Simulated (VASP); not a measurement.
# Sc in VASP: single point with PBE

Aim: the single point of Sc with PBE.

All numbers are computed with VASP 6.6.1; they aren't measurements. Logs are shortened: lines on timing, memory, paths and dates and some standing lists are left out, and cuts for length are marked.

### 1 The cell of the first run

The typed cell holds 2 atoms: a = 3.267 Å, b = 4.616 Å, c = 3.268 Å, α = 90.00°, β = 90.00°, γ = 90.00°.

This isn't the form of Sc at room conditions, which is hcp.

### 2 Single point, PBE

The input, INCAR:

```
SYSTEM = Sc
PREC     = Accurate       ! precision mode
ENCUT    = 520            ! plane-wave cutoff, eV
EDIFF    = 1E-7           ! SCF threshold, eV
ISMEAR   = 0              ! smearing method
SIGMA    = 0.1            ! smearing width, eV
LREAL    = .FALSE.        ! projectors in reciprocal space
LASPH    = .TRUE.         ! aspherical terms in the spheres
NELM     = 100            ! most SCF steps
ALGO     = Fast           ! electronic algorithm
ISIF     = 2              ! what is computed and relaxed
LWAVE    = .FALSE.        ! write WAVECAR
LCHARG   = .FALSE.        ! write CHGCAR
GGA      = PE             ! functional
NBANDS   = 18             ! bands
```

The input, KPOINTS:

```
Automatic mesh
0
G
  14 10 14
  0 0 0
```

The input, POSCAR:

```
Sc
1.0
    3.2673703344      0.0000000000      0.0150502184
    0.0000000000      4.6160920176      0.0000000000
   -0.0149693406      0.0000000000      3.2680205010
Sc
2
Direct
    1.2500000000      0.7500000000      0.7500000000
   -0.2500000000      0.2500000000      0.2500000000
```

Potentials or basis: VASP PAW PBE potentials, release 64 (Sc_sv).

Started as:

```bash
$ cat potpaw_PBE.64/Sc_sv/POTCAR > POTCAR
$ mpirun -np 1 vasp_std > vasp.out
```

OUTCAR:

```text
SYSTEM = Sc
   PREC = Accurate
   ENCUT = 520
   EDIFF = 1E-7
   ISMEAR = 0
   LREAL = .FALSE.
   LASPH = .TRUE.
   NELM = 100
   ISIF = 2
   GGA = PE

 ion  position               nearest neighbor table
   1  0.250  0.750  0.750-   2 3.27   2 3.27   2 3.27   2 3.27   2 3.27   2 3.27   2 3.27   2 3.27

   2  0.750  0.250  0.250-   1 3.27   1 3.27   1 3.27   1 3.27   1 3.27   1 3.27   1 3.27   1 3.27

  LATTYP: Found a simple monoclinic cell.
 ALAT       =     3.2674049965
 B/A-ratio  =     1.4127700798
 C/A-ratio  =     1.0001988698
 COS(beta)  =    -0.0000256641

  Lattice vectors:

 A1 = (   3.2673703344,   0.0000000000,   0.0150502184)
 A2 = (   0.0000000000,  -4.6160920176,   0.0000000000)
 A3 = (   0.0149693406,   0.0000000000,  -3.2680205010)

Analysis of symmetry for initial positions (statically):
=====================================================================
 Subroutine PRICEL returns following result:

  LATTYP: Found a base centered monoclinic cell.
 ALAT       =     4.6212086516
 B/A-ratio  =     0.9988927931
 C/A-ratio  =     0.7070455465
 COS(beta)  =    -0.7070273972

  Lattice vectors:

 A1 = (  -1.6411698375,   2.3080460088,   1.6264851413)
 A2 = (  -1.6411698375,  -2.3080460088,   1.6264851413)
 A3 = (   3.2673703344,  -0.0000000000,   0.0150502184)

   2 primitive cells build up your supercell.

 Routine SETGRP: Setting up the symmetry group for a
 simple monoclinic supercell.

 Subroutine GETGRP returns: Found  4 space group operations
 (whereof  2 operations were pure point group operations)
 out of a pool of  4 trial point group operations.

The static configuration has the point symmetry S_2 .
 The point group associated with its full space group is C_2h.

Analysis of symmetry for dynamics (positions and initial velocities):
=====================================================================
 Subroutine PRICEL returns following result:

  LATTYP: Found a base centered monoclinic cell.
 ALAT       =     4.6212086516
 B/A-ratio  =     0.9988927931
 C/A-ratio  =     0.7070455465
 COS(beta)  =    -0.7070273972

  Lattice vectors:

 A1 = (  -1.6411698375,   2.3080460088,   1.6264851413)
 A2 = (  -1.6411698375,  -2.3080460088,   1.6264851413)
 A3 = (   3.2673703344,  -0.0000000000,   0.0150502184)

   2 primitive cells build up your supercell.

 Routine SETGRP: Setting up the symmetry group for a
 simple monoclinic supercell.

 Subroutine GETGRP returns: Found  4 space group operations
 (whereof  2 operations were pure point group operations)
 out of a pool of  4 trial point group operations.

The dynamic configuration has the point symmetry S_2 .
 The point group associated with its full space group is C_2h.

 Subroutine INISYM returns: Found  4 space group operations
 (whereof  2 operations are pure point group operations),
 and found     2 'primitive' translations

----------------------------------------------------------------------------------------

                                     Primitive cell

  volume of cell :      24.6455

  direct lattice vectors                    reciprocal lattice vectors
    -1.641169838  2.308046009  1.626485141    -0.001409453  0.216633463  0.305989176
    -1.641169838 -2.308046009  1.626485141    -0.001409453 -0.216633463  0.305989176
     3.267370334 -0.000000000  0.015050218     0.304640612  0.000000000  0.307391055

  length of vectors
     3.265879473  3.265879473  3.267404997     0.374915217  0.374915217  0.432776112

  position of ions in fractional coordinates (direct lattice)
     0.500000000  0.000000000  1.000000000

  ion indices of the primitive-cell ions
   primitive index   ion index
                 1           1

----------------------------------------------------------------------------------------

 KPOINTS: Automatic mesh

Automatic generation of k-mesh.
 Grid dimensions read from file:
 generate k-points for:   14   10   14

 Generating k-lattice:

  Cartesian coordinates                     Fractional coordinates (reciprocal lattice)
     0.021860719  0.000000000  0.000100134     0.071428571  0.000000000  0.000000000
     0.000000000  0.021663346  0.000000000     0.000000000  0.100000000  0.000000000
    -0.000100675  0.000000000  0.021856370     0.000000000  0.000000000  0.071428571

  Length of vectors
     0.021860948  0.021663346  0.021856602

  Shift w.r.t. Gamma in fractional coordinates (k-lattice)
     0.000000000  0.000000000  0.000000000

 Subroutine IBZKPT returns following result:
 ===========================================

 Found    600 irreducible k-points:

 Following reciprocal coordinates:
            Coordinates               Weight
  0.000000  0.000000  0.000000      1.000000
  0.071429  0.000000 -0.000000      2.000000
  0.142857  0.000000 -0.000000      2.000000
  0.214286  0.000000  0.000000      2.000000
  0.285714  0.000000  0.000000      2.000000
  0.357143  0.000000  0.000000      2.000000
[... 16 lines left out ...]
  0.428571  0.200000  0.000000      4.000000
  0.500000  0.200000  0.000000      2.000000
 [... further k-points ...]
   k-points           NKPTS =    600   k-points in BZ     NKDIM =    600   number of bands    NBANDS=     18
   number of dos      NEDOS =    301   number of ions     NIONS =      2
   total plane-waves  NPLWV =  20736
   dimension x,y,z NGX =    24 NGY =   36 NGZ =   24
   dimension x,y,z NGXF=    48 NGYF=   72 NGZF=   48
   ions per type =               2
   NGX,Y,Z   is equivalent  to a cutoff of  12.21, 12.97, 12.21 a.u.
   NGXF,Y,Z  is equivalent  to a cutoff of  24.42, 25.93, 24.42 a.u.
 SYSTEM =  Sc
   PREC   = accura    normal or accurate (medium, high low for compatibility)
   ISTART =      0    job   : 0-new  1-cont  2-samecut
   ICHARG =      2    charge: 1-file 2-atom 10-const
   ISPIN  =      1    spin polarized calculation?
   LNONCOLLINEAR =      F non collinear calculations
   LSORBIT =      F    spin-orbit coupling
   LASPH  =      T    aspherical Exc in radial PAW
   ENCUT  =  520.0 eV  38.22 Ry    6.18 a.u.   6.08  8.58  6.08*2*pi/ulx,y,z
   NELM   =    100;   NELMIN=  2; NELMDL= -5     # of ELM steps
   EDIFF  = 0.1E-06   stopping-criterion for ELM
   LREAL  =      F    real-space projection
   EDIFFG = 0.1E-05   stopping-criterion for IOM
   NSW    =      0    number of steps for IOM
   IBRION =     -1    ionic relax: 0-MD 1-quasi-New 2-CG
   NFREE  =      0    steps in history (QN), initial steepest desc. (CG)
   ISIF   =      2    stress and relaxation
   ISYM   =      2    0-nonsym 1-usesym 2-fastsym
   POTIM  = 0.5000    time-step for ionic-motion
   TEBEG  =    0.0;   TEEND  =   0.0 temperature during run
   PSTRESS=    0.0 pullay stress
   NELECT =      22.0000    total number of electrons
   NUPDOWN=      -1.0000    fix difference up-down
   EMIN   =  10.00;   EMAX   =-10.00  energy-range for DOS
   EFERMI =   0.00;   METHOD = LEGACY
   ISMEAR =     0;   SIGMA  =   0.10  broadening in eV -4-tet -1-fermi 0-gaus
   EFERMI_NEDOS =   21; number of points for ismear=-14 and -15
   IALGO  =     68    algorithm
   IMIX   =      4    mixing-type and parameters
     AMIX     =   0.40;   BMIX     =  1.00
     AMIX_MAG =   1.60;   BMIX_MAG =  1.00
  volume/ion in A,a.u.               =      24.65       166.32
  Fermi-wavevector in a.u.,A,eV,Ry     =   1.251104  2.364244 21.296678  1.565262
  Thomas-Fermi vector in A             =   2.385067
   LORBIT       =      0    0 simple, 1 ext, 2 COOP (PROOUT), +10 PAW based schemes
   GGA     = PE    functional components
   LHFCALC =     F    Hartree Fock is set to
   AEXX    =    0.0000 exact exchange contribution
   IVDW    =     0    specifies the selected vdW correction
   LEPSILON=     F    determine dielectric tensor
   LRPA    =     F    only Hartree local field effects (RPA)
 non-spin polarized calculation
 RMM-DIIS sequential band-by-band and
 Gauss-broadening in eV      SIGMA  =   0.10
  energy-cutoff  :      520.00
  volume of cell :       49.29
 maximum number of plane-waves:      1368
   NGX = 13   NGY = 17   NGZ = 13

 number of electron      21.9999999 magnetization

 Free energy of the ion-electron system (eV)
  ---------------------------------------------------
  ext. energy  EPLUGINS =         0.00000000
  ---------------------------------------------------
  free energy    TOTEN  =       -12.41227605 eV

  energy without entropy =      -12.39292063  energy(sigma->0) =      -12.40259834

 E-fermi :   3.7412     XC(G=0):  -9.8756

 val. band max:        3.7395094309   @ k =   0.5000   0.5000   0.1429
 cond. band min:       3.7458667686   @ k =  -0.2143   0.1000   0.2143
 fundamental gap:      0.0063573377
 Fermi energy:         3.7412035264

 k-point     1 :       0.0000    0.0000    0.0000
  band No.  band energies     occupation
      1     -45.6953      2.00000
      2     -45.6167      2.00000
      3     -24.4800      2.00000
      4     -24.2533      2.00000
      5     -24.2531      2.00000
      6     -24.1125      2.00000
[... 10 lines left out ...]
     17       6.7025      0.00000
     18       7.6863      0.00000

 k-point     2 :       0.0714    0.0000   -0.0000
  band No.  band energies     occupation
      1     -45.6934      2.00000
      2     -45.6167      2.00000
      3     -24.4744      2.00000
      4     -24.2619      2.00000
      5     -24.2506      2.00000
      6     -24.1250      2.00000
[... 10 lines left out ...]
     17       6.7018      0.00000
     18       7.4792      0.00000

 k-point     3 :       0.1429    0.0000   -0.0000
  band No.  band energies     occupation
      1     -45.6877      2.00000
      2     -45.6169      2.00000
      3     -24.4580      2.00000
      4     -24.2862      2.00000
      5     -24.2430      2.00000
      6     -24.1602      2.00000
[... 10 lines left out ...]
     17       6.7171      0.00000
     18       7.2243      0.00000

 k-point     4 :       0.2143    0.0000    0.0000
  band No.  band energies     occupation
      1     -45.6791      2.00000
      2     -45.6176      2.00000
      3     -24.4319      2.00000
      4     -24.3203      2.00000
      5     -24.2311      2.00000
      6     -24.2116      2.00000
[... 375 lines left out ...]
      4     -24.3765      2.00000
      5     -24.2748      2.00000
      6     -24.1931      2.00000
[... 10 lines left out ...]
     17       6.7391      0.00000
     18       7.3347      0.00000

 k-point    23 :       0.4286    0.2000    0.0000
  band No.  band energies     occupation
      1     -45.6443      2.00000
      2     -45.6301      2.00000
      3     -24.4545      2.00000
      4     -24.4199      2.00000
      5     -24.2511      2.00000
      6     -24.1944      2.00000
[... 10 lines left out ...]
     17       6.8611      0.00000
     18       7.2733      0.00000

 k-point    24 :       0.5000    0.2000    0.0000
  band No.  band energies     occupation
      1     -45.6362      2.00000
      2     -45.6362      2.00000
      3     -24.4463      2.00000
      4     -24.4463      2.00000
      5     -24.2228      2.00000
      6     -24.2228      2.00000
[... 10 lines left out ...]
     17       7.0543      0.00000
     18       7.0578      0.00000

 [... further k-points ...]

------------------------ aborting loop because EDIFF is reached ----------------------------------------

  FORCE on cell =-STRESS in cart. coord.  units (eV):
  Direction    XX          YY          ZZ          XY          YZ          ZX
  --------------------------------------------------------------------------------------
  -------------------------------------------------------------------------------------
  Total        0.0027734      0.0266709     -0.0010686      0.0000000      0.0000000     -0.0001014
  in kB        0.0901469      0.8669246     -0.0347356      0.0000000      0.0000000     -0.0032961
  external PRESSURE =       0.3074453 kB  Pullay stress =       0.0000000 kB

 VOLUME and BASIS-vectors are now :
 -----------------------------------------------------------------------------
  energy-cutoff  :      520.00
  volume of cell :       49.29
      direct lattice vectors                 reciprocal lattice vectors
     3.267370334  0.000000000  0.015050218     0.306050064  0.000000000  0.001401878
     0.000000000  4.616092018  0.000000000     0.000000000  0.216633463  0.000000000
    -0.014969341  0.000000000  3.268020501    -0.001409453  0.000000000  0.305989176

 POSITION                                       TOTAL-FORCE (eV/Angst)
 -----------------------------------------------------------------------------------
      0.80562      3.46207      2.45478         0.000000     -0.000000      0.000000
      2.44679      1.15402      0.82829        -0.000000      0.000000     -0.000000
 -----------------------------------------------------------------------------------
    total drift:                                0.000000      0.000000      0.000000

  FREE ENERGIE OF THE ION-ELECTRON SYSTEM (eV)
  ---------------------------------------------------
  free  energy   TOTEN  =       -12.4122760521 eV

  energy  without entropy=      -12.3929206344  energy(sigma->0) =      -12.40259834
```

Wall time 13 min (1 thread of Oxide Virtual Turin-like, shared host); peak memory 0.47 GiB.

Results:

```
Free energy            : -12.4123 eV
Pressure               : 0.0 GPa
Band gap on the k mesh : zero (bands 11 and 12 overlap by 0.97 eV)
```

Stress tensor (GPa, compression positive):
```
0.01 0.00 0.00
0.00 0.09 0.00
0.00 0.00 0.00
```
